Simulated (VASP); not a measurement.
# AlN in VASP: further runs

Runs on AlN. Level: PBE+D3(BJ). Tasks: single point.

All numbers are computed with VASP 6.6.1; they aren't measurements. Logs are shortened: lines on timing, memory, paths and dates and some standing lists are left out, and cuts for length are marked.

## 1. The cell of the first run

The cell holds a slab with vacuum, 4 atoms: a = 3.121 Å, b = 3.121 Å, c = 17.500 Å, α = 90.00°, β = 90.00°, γ = 120.00°.

## 2. Single point, PBE+D3(BJ)

Input file INCAR:

```
SYSTEM = AlN
PREC     = Accurate       ! precision mode
ENCUT    = 520            ! plane-wave cutoff, eV
EDIFF    = 1E-6           ! SCF threshold, eV
ISMEAR   = 0              ! smearing method
SIGMA    = 0.05           ! smearing width, eV
LREAL    = .False.        ! projectors in reciprocal space
LASPH    = .True.         ! aspherical terms in the spheres
NELM     = 120            ! most SCF steps
ALGO     = Normal         ! electronic algorithm
ISIF     = 2              ! what is computed and relaxed
LWAVE    = .False.        ! write WAVECAR
LCHARG   = .False.        ! write CHGCAR
LDIPOL   = .True.       
IDIPOL   = 3            
DIPOL    = 0.5 0.5 0.365
GGA      = PE             ! functional
IVDW     = 12             ! dispersion correction
NBANDS   = 16             ! bands
GGA_COMPAT= .False.      
NELMDL   = -8
```

Input file KPOINTS:

```
regular mesh
0
Gamma
  9 9 1
  0 0 0
```

Input file POSCAR:

```
AlN
1.0
    3.1210850460      0.0000000000      0.0000000000
   -1.5605425230      2.7029389372      0.0000000000
    0.0000000000      0.0000000000     17.5000000000
Al N
2 2
Direct
    0.3333333333      0.6666666667      0.2571428571
    0.3333333333      0.6666666667      0.4725714286
    0.6666666667      0.3333333333      0.2571428571
    0.6666666667      0.3333333333      0.4725714286
```

Potentials or basis: VASP PAW PBE potentials, release 64 (Al, N).

Launch:

```bash
cat potpaw_PBE.64/Al/POTCAR potpaw_PBE.64/N/POTCAR > POTCAR
mpirun -np 1 vasp_std > vasp.out
```

OUTCAR:

```text
SYSTEM = AlN
   PREC = Accurate
   ENCUT = 520
   EDIFF = 1E-6
   ISMEAR = 0
   LREAL = .False.
   LASPH = .True.
   NELM = 120
   ISIF = 2
   GGA = PE
   IVDW = 12
   NELMDL = -8
 IVDW          = 12

 ion  position               nearest neighbor table
   1  0.333  0.667  0.257-   3 1.80   3 1.80   3 1.80
   2  0.333  0.667  0.473-   4 1.80   4 1.80   4 1.80
   3  0.667  0.333  0.257-   1 1.80   1 1.80   1 1.80
   4  0.667  0.333  0.473-   2 1.80   2 1.80   2 1.80

  LATTYP: Found a hexagonal cell.
 ALAT       =     3.1210850460
 C/A-ratio  =     5.6070243976

  Lattice vectors:

 A1 = (   3.1210850460,   0.0000000000,   0.0000000000)
 A2 = (  -1.5605425230,   2.7029389372,   0.0000000000)
 A3 = (   0.0000000000,   0.0000000000,  17.5000000000)

Analysis of symmetry for initial positions (statically):
=====================================================================
 Subroutine PRICEL returns:
 Original cell was already a primitive cell.

 Routine SETGRP: Setting up the symmetry group for a
 hexagonal supercell.

 Subroutine GETGRP returns: Found 12 space group operations
 (whereof  6 operations were pure point group operations)
 out of a pool of 24 trial point group operations.

The static configuration has the point symmetry C_3v.
 The point group associated with its full space group is D_3h.

Analysis of symmetry for dynamics (positions and initial velocities):
=====================================================================
 Subroutine PRICEL returns:
 Original cell was already a primitive cell.

 Routine SETGRP: Setting up the symmetry group for a
 hexagonal supercell.

 Subroutine GETGRP returns: Found 12 space group operations
 (whereof  6 operations were pure point group operations)
 out of a pool of 24 trial point group operations.

The dynamic configuration has the point symmetry C_3v.
 The point group associated with its full space group is D_3h.

 Subroutine INISYM returns: Found 12 space group operations
 (whereof  6 operations are pure point group operations),
 and found     1 'primitive' translations

----------------------------------------------------------------------------------------

                                     Primitive cell

  volume of cell :     147.6318

  direct lattice vectors                    reciprocal lattice vectors
     3.121085046  0.000000000  0.000000000     0.320401394  0.184983831  0.000000000
    -1.560542523  2.702938937  0.000000000     0.000000000  0.369967662  0.000000000
     0.000000000  0.000000000 17.500000000     0.000000000  0.000000000  0.057142857

  length of vectors
     3.121085046  3.121085046 17.500000000     0.369967662  0.369967662  0.057142857

  position of ions in fractional coordinates (direct lattice)
     0.333333333  0.666666667  0.257142857
     0.333333333  0.666666667  0.472571429
     0.666666667  0.333333333  0.257142857
     0.666666667  0.333333333  0.472571429

  ion indices of the primitive-cell ions
   primitive index   ion index
                 1           1
                 2           2
                 3           3
                 4           4

----------------------------------------------------------------------------------------

 KPOINTS: regular mesh

Automatic generation of k-mesh.
 Grid dimensions read from file:
 generate k-points for:    9    9    1

 Generating k-lattice:

  Cartesian coordinates                     Fractional coordinates (reciprocal lattice)
     0.035600155  0.020553759  0.000000000     0.111111111 -0.000000000  0.000000000
     0.000000000  0.041107518  0.000000000     0.000000000  0.111111111  0.000000000
     0.000000000  0.000000000  0.057142857     0.000000000  0.000000000  1.000000000

  Length of vectors
     0.041107518  0.041107518  0.057142857

  Shift w.r.t. Gamma in fractional coordinates (k-lattice)
     0.000000000  0.000000000  0.000000000

 Subroutine IBZKPT returns following result:
 ===========================================

 Found     12 irreducible k-points:

 Following reciprocal coordinates:
            Coordinates               Weight
  0.000000  0.000000  0.000000      1.000000
  0.111111 -0.000000  0.000000      6.000000
  0.222222 -0.000000  0.000000      6.000000
  0.333333  0.000000  0.000000      6.000000
  0.444444 -0.000000  0.000000      6.000000
  0.111111  0.111111  0.000000      6.000000
  0.222222  0.111111  0.000000     12.000000
  0.333333  0.111111  0.000000     12.000000
  0.444444  0.111111  0.000000      6.000000
  0.222222  0.222222  0.000000      6.000000
  0.333333  0.222222  0.000000     12.000000
  0.333333  0.333333  0.000000      2.000000
   k-points           NKPTS =     12   k-points in BZ     NKDIM =     12   number of bands    NBANDS=     16
   number of dos      NEDOS =    301   number of ions     NIONS =      4
   total plane-waves  NPLWV =  80640
   dimension x,y,z NGX =    24 NGY =   24 NGZ =  140
   dimension x,y,z NGXF=    48 NGYF=   48 NGZF=  280
   ions per type =               2   2
   NGX,Y,Z   is equivalent  to a cutoff of  12.78, 12.78, 13.30 a.u.
   NGXF,Y,Z  is equivalent  to a cutoff of  25.57, 25.57, 26.60 a.u.
 SYSTEM =  AlN
   PREC   = accura    normal or accurate (medium, high low for compatibility)
   ISTART =      0    job   : 0-new  1-cont  2-samecut
   ICHARG =      2    charge: 1-file 2-atom 10-const
   ISPIN  =      1    spin polarized calculation?
   LNONCOLLINEAR =      F non collinear calculations
   LSORBIT =      F    spin-orbit coupling
   LASPH  =      T    aspherical Exc in radial PAW
   ENCUT  =  520.0 eV  38.22 Ry    6.18 a.u.   5.80  5.80 32.54*2*pi/ulx,y,z
   NELM   =    120;   NELMIN=  2; NELMDL= -8     # of ELM steps
   EDIFF  = 0.1E-05   stopping-criterion for ELM
   LREAL  =      F    real-space projection
   EDIFFG = 0.1E-04   stopping-criterion for IOM
   NSW    =      0    number of steps for IOM
   IBRION =     -1    ionic relax: 0-MD 1-quasi-New 2-CG
   NFREE  =      0    steps in history (QN), initial steepest desc. (CG)
   ISIF   =      2    stress and relaxation
   ISYM   =      2    0-nonsym 1-usesym 2-fastsym
   POTIM  = 0.5000    time-step for ionic-motion
   TEBEG  =    0.0;   TEEND  =   0.0 temperature during run
   PSTRESS=    0.0 pullay stress
   NELECT =      16.0000    total number of electrons
   NUPDOWN=      -1.0000    fix difference up-down
   EMIN   =  10.00;   EMAX   =-10.00  energy-range for DOS
   EFERMI =   0.00;   METHOD = LEGACY
   ISMEAR =     0;   SIGMA  =   0.05  broadening in eV -4-tet -1-fermi 0-gaus
   EFERMI_NEDOS =   21; number of points for ismear=-14 and -15
   IALGO  =     38    algorithm
   IMIX   =      4    mixing-type and parameters
     AMIX     =   0.40;   BMIX     =  1.00
     AMIX_MAG =   1.60;   BMIX_MAG =  1.00
  volume/ion in A,a.u.               =      36.91       249.07
  Fermi-wavevector in a.u.,A,eV,Ry     =   0.780527  1.474983  8.288984  0.609223
  Thomas-Fermi vector in A             =   1.883857
   LORBIT       =      0    0 simple, 1 ext, 2 COOP (PROOUT), +10 PAW based schemes
   GGA     = PE    functional components
   LHFCALC =     F    Hartree Fock is set to
   AEXX    =    0.0000 exact exchange contribution
   IVDW    =    12    specifies the selected vdW correction
   LEPSILON=     F    determine dielectric tensor
   LRPA    =     F    only Hartree local field effects (RPA)
 non-spin polarized calculation
 Gauss-broadening in eV      SIGMA  =   0.05
  energy-cutoff  :      520.00
  volume of cell :      147.63
 maximum number of plane-waves:      4006
 NGX is ok and might be reduce to    24
   NGX = 11   NGY = 11   NGZ = 65

 dipolmoment           0.000000      0.000000      0.000055 electrons x Angstroem

 number of electron      15.9999998 magnetization

 dipolmoment           0.000000      0.000000     -0.000000 electrons x Angstroem

 Free energy of the ion-electron system (eV)
  ---------------------------------------------------
  ext. energy  EPLUGINS =         0.00000000
  ---------------------------------------------------
  free energy    TOTEN  =       -27.69492450 eV

  energy without entropy =      -27.69492450  energy(sigma->0) =      -27.69492450

 E-fermi :  -1.6542     XC(G=0):  -4.2566

 val. band max:       -1.8903052422   @ k =   0.3333   0.3333   0.0000
 cond. band min:       0.3839210198   @ k =   0.0000   0.0000   0.0000
 fundamental gap:      2.2742262619
 Fermi energy:        -1.6542132419

 k-point     1 :       0.0000    0.0000    0.0000
  band No.  band energies     occupation
      1     -15.8584      2.00000
      2     -15.7675      2.00000
      3      -4.8976      2.00000
      4      -3.8925      2.00000
      5      -2.8358      2.00000
      6      -2.8358      2.00000
[... 8 lines left out ...]
     15       6.0890      0.00000
     16       8.1039      0.00000

 k-point     2 :       0.1111   -0.0000    0.0000
  band No.  band energies     occupation
      1     -15.7249      2.00000
      2     -15.6367      2.00000
      3      -4.7232      2.00000
      4      -3.7617      2.00000
      5      -3.5014      2.00000
      6      -3.3975      2.00000
[... 8 lines left out ...]
     15       6.2995      0.00000
     16       8.1785      0.00000

 k-point     3 :       0.2222   -0.0000    0.0000
  band No.  band energies     occupation
      1     -15.3576      2.00000
      2     -15.2779      2.00000
      3      -4.8699      2.00000
      4      -4.7176      2.00000
      5      -4.1648      2.00000
      6      -3.2860      2.00000
[... 8 lines left out ...]
     15       6.5025      0.00000
     16       7.3605      0.00000
[... 134 lines left out ...]
 k-point    11 :       0.3333    0.2222    0.0000
  band No.  band energies     occupation
      1     -14.3485      2.00000
      2     -14.2987      2.00000
      3      -6.4918      2.00000
      4      -6.3292      2.00000
      5      -4.9406      2.00000
      6      -4.8338      2.00000
[... 8 lines left out ...]
     15       7.5795      0.00000
     16       7.9702      0.00000

 k-point    12 :       0.3333    0.3333    0.0000
  band No.  band energies     occupation
      1     -14.2465      2.00000
      2     -14.2002      2.00000
      3      -6.0463      2.00000
      4      -5.8752      2.00000
      5      -5.7861      2.00000
      6      -5.6727      2.00000
[... 8 lines left out ...]
     15       7.7560      0.00000
     16       8.4405      0.00000

------------------------ aborting loop because EDIFF is reached ----------------------------------------

 vacuum level on the upper side and lower side of the slab       (xc-potential included)        -0.139        -0.139

 Edisp (eV)   -0.51435

 E8    (eV) :    -0.2067

  FORCE on cell =-STRESS in cart. coord.  units (eV):
  Direction    XX          YY          ZZ          XY          YZ          ZX
  --------------------------------------------------------------------------------------
  -------------------------------------------------------------------------------------
  Total      -0.24489    -0.24489     0.15142     0.00000     0.00000     0.00000
  in kB      -2.65772    -2.65772     1.64330     0.00000     0.00000     0.00000
  external pressure =       -1.22 kB  Pullay stress =        0.00 kB

 VOLUME and BASIS-vectors are now :
 -----------------------------------------------------------------------------
  energy-cutoff  :      520.00
  volume of cell :      147.63
      direct lattice vectors                 reciprocal lattice vectors
     3.121085046  0.000000000  0.000000000     0.320401394  0.184983831  0.000000000
    -1.560542523  2.702938937  0.000000000     0.000000000  0.369967662  0.000000000
     0.000000000  0.000000000 17.500000000     0.000000000  0.000000000  0.057142857

 POSITION                                       TOTAL-FORCE (eV/Angst)
 -----------------------------------------------------------------------------------
     -0.00000      1.80196      4.50000         0.000000      0.000000      0.013990
     -0.00000      1.80196      8.27000        -0.000000      0.000000     -0.013990
      1.56054      0.90098      4.50000        -0.000000      0.000000     -0.062160
      1.56054      0.90098      8.27000         0.000000      0.000000      0.062160
 -----------------------------------------------------------------------------------
    total drift:                               -0.000002      0.000001     -0.000010

  FREE ENERGIE OF THE ION-ELECTRON SYSTEM (eV)
  ---------------------------------------------------
  free  energy   TOTEN  =       -28.2092733754 eV

  energy  without entropy=      -28.2092733754  energy(sigma->0) =      -28.20927338

 vacuum level on the upper side and lower side of the slab         3.134         3.134
```

Wall time 95 s (1 thread of Intel Xeon 8481C, shared host); peak memory 0.27 GiB.

What came out:

```yaml
Free_energy: -28.2093 eV
Largest_force: 0.062 eV/Å
Band_gap_on_the_k_mesh: 2.27 eV (least direct gap 3.20 eV)
Dispersion_energy_per_atom: -0.129 eV
```

Forces in eV/Å, atoms in the order of the input:
```
Al   0.000  0.000  0.014
Al   0.000  0.000 -0.014
N    0.000  0.000 -0.062
N    0.000  0.000  0.062
```

## 3. Single point, PBE+D3(BJ)

Input file INCAR:

```
  PREC = Accurate
  ENCUT = 520
  EDIFF = 1E-6
  ISMEAR = 0
  SIGMA = 0.05
  LREAL = False
  LASPH = True
  NELM = 120
  ALGO = Normal
  ISIF = 2
  LWAVE = False
  LCHARG = True
  LDIPOL = True
  IDIPOL = 3
  DIPOL = 0.5 0.5 0.409
  GGA = PE
  IVDW = 12
  LELF = True
  LVHAR = True
  LVACPOTAV = True
  NBANDS = 16
  GGA_COMPAT = False
  NELMDL = -8
```

Input file KPOINTS:

```
Automatic mesh
0
Gamma
  9 9 1
```

Input file POSCAR:

```
AlN
1.0
    3.1210850460      0.0000000000      0.0000000000
   -1.5605425230      2.7029389372      0.0000000000
    0.0000000000      0.0000000000     17.5000000000
Al N
2 2
Direct
    0.3333333333      0.6666666667      0.2571428571
    0.3333333333      0.6666666667      0.5600000000
    0.6666666667      0.3333333333      0.2571428571
    0.6666666667      0.3333333333      0.5600000000
```

Potentials or basis: VASP PAW PBE potentials, release 64 (Al, N).

Launch:

```bash
cat potpaw_PBE.64/Al/POTCAR potpaw_PBE.64/N/POTCAR > POTCAR
mpirun -np 1 vasp_std > vasp.out
```

Run time: 56 s. Hardware: 1 thread of Intel Xeon 8481C, shared host; peak memory 0.27 GiB.

It converged, with:

- Free energy: -28.1574 eV
- Largest force: 0.030 eV/Å
- Band gap on the k mesh: 2.60 eV (least direct gap 3.33 eV)
- Dispersion energy per atom: -0.105 eV

Forces on the atoms (eV/Å):
```
Al   0.000  0.000  0.030
Al   0.000  0.000 -0.030
N    0.000  0.000  0.005
N    0.000  0.000 -0.005
```

Levels at points of the mesh, in eV from the valence-band top:
```
           k point  band 5  band 6  band 7  band 8  band 9  band 10  band 11  band 12
(0.00, 0.00, 0.00)   -0.73   -0.73   -0.73   -0.73    2.60     3.35     4.83     5.79
```

## 4. Single point, PBE+D3(BJ)

Input file INCAR:

```
SYSTEM = AlN
PREC = Accurate
ENCUT = 520
EDIFF = 1E-6
ISMEAR = 0
SIGMA = 0.05
LREAL = .FALSE.
LASPH = .TRUE.
NELM = 120
ALGO = Normal
ISIF = 2
LWAVE = .FALSE.
LCHARG = .FALSE.
LDIPOL = .TRUE.
IDIPOL = 3
DIPOL = 0.5 0.5 0.372
GGA = PE
IVDW = 12
NBANDS = 16
GGA_COMPAT = .FALSE.
NELMDL = -8
```

Input file KPOINTS:

```
regular mesh
0
G
  9 9 1
  0 0 0
```

Input file POSCAR:

```
AlN
1.0
    3.1210850460      0.0000000000      0.0000000000
   -1.5605425230      2.7029389372      0.0000000000
    0.0000000000      0.0000000000     17.5000000000
Al N
2 2
Direct
    0.3333333333      0.6666666667      0.2571428571
    0.3333333333      0.6666666667      0.4868571429
    0.6666666667      0.3333333333      0.2571428571
    0.6666666667      0.3333333333      0.4868571429
```

Launch:

```bash
cat potpaw_PBE.64/Al/POTCAR potpaw_PBE.64/N/POTCAR > POTCAR
mpirun -np 1 vasp_std > vasp.out
```

Wall time 54 s (1 thread of Intel Xeon 8481C, shared host); peak memory 0.27 GiB.

The run converged. Its results:

```yaml
Free_energy: -28.2119 eV
Largest_force: 0.046 eV/Å
Band_gap_on_the_k_mesh: 2.35 eV (least direct gap 3.21 eV)
Dispersion_energy_per_atom: -0.123 eV
```

Forces in eV/Å, atoms in the order of the input:
```
Al   0.000  0.000  0.046
Al   0.000  0.000 -0.046
N    0.000  0.000 -0.028
N    0.000  0.000  0.028
```

Levels at points of the mesh, in eV from the valence-band top:
| k point | band 6 | band 7 | band 8 | band 9 | band 10 | band 11 |
| --- | --- | --- | --- | --- | --- | --- |
| (0.00, 0.00, 0.00) | -0.87 | -0.85 | -0.85 | 2.35 | 3.64 | 4.85 |

(Part 1 of 2 ends here.)
